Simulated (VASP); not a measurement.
Na: single point with PBEsol

The system is Na.

```
Na
1.0
    -1.16787    1.16787    1.16787
     1.16787   -1.16787    1.16787
     1.16787    1.16787   -1.16787
Na
1
Direct
  0.00000 0.00000 0.00000
```

| Property | Result |
| --- | --- |
| Program | VASP 6.6.1 |
| Task | single point |
| Functional | PBEsol |
| Potentials or basis | VASP PAW PBE potentials, release 64 (Na_pv) |
| Cutoff | 500 eV |
| k mesh | 22 × 22 × 22 |
| Occupations | gaussian, width 0.1 eV |
| Spin | no spin polarisation |
| Dipole correction | no |
| Further INCAR settings | ALGO = Normal; EDIFF = 1e-06; NBANDS = 10 |

```
Pressure               : 404.5 GPa
Band gap on the k mesh : zero (an odd number of electrons rules out a gap without spin polarisation)
```

Levels at points of the mesh, in eV from the Fermi level:
| k point | band 1 | band 2 | band 3 | band 4 | band 5 | band 6 |
| --- | --- | --- | --- | --- | --- | --- |
| (0.00, 0.00, 0.00) | -29.17 | -29.17 | -29.17 | -9.11 | 25.97 | 25.97 |
| (0.50, 0.00, 0.00) | -33.42 | -30.17 | -29.29 | 1.22 | 2.55 | 14.75 |
| (0.50, 0.50, 0.50) | -31.56 | -31.56 | -31.56 | 3.03 | 3.03 | 16.02 |

Run time: 9.1 s on 1 thread of Intel(R) Xeon(R) Processor (Emerald Rapids) (shared host), peak memory 0.12 GiB.

Caveat: atoms lie so close that the PAW spheres overlap strongly, which falsifies energies and pressures; the cell stands under pressure; the PAW data sets were made with another functional, which shifts forces and pressure a little.
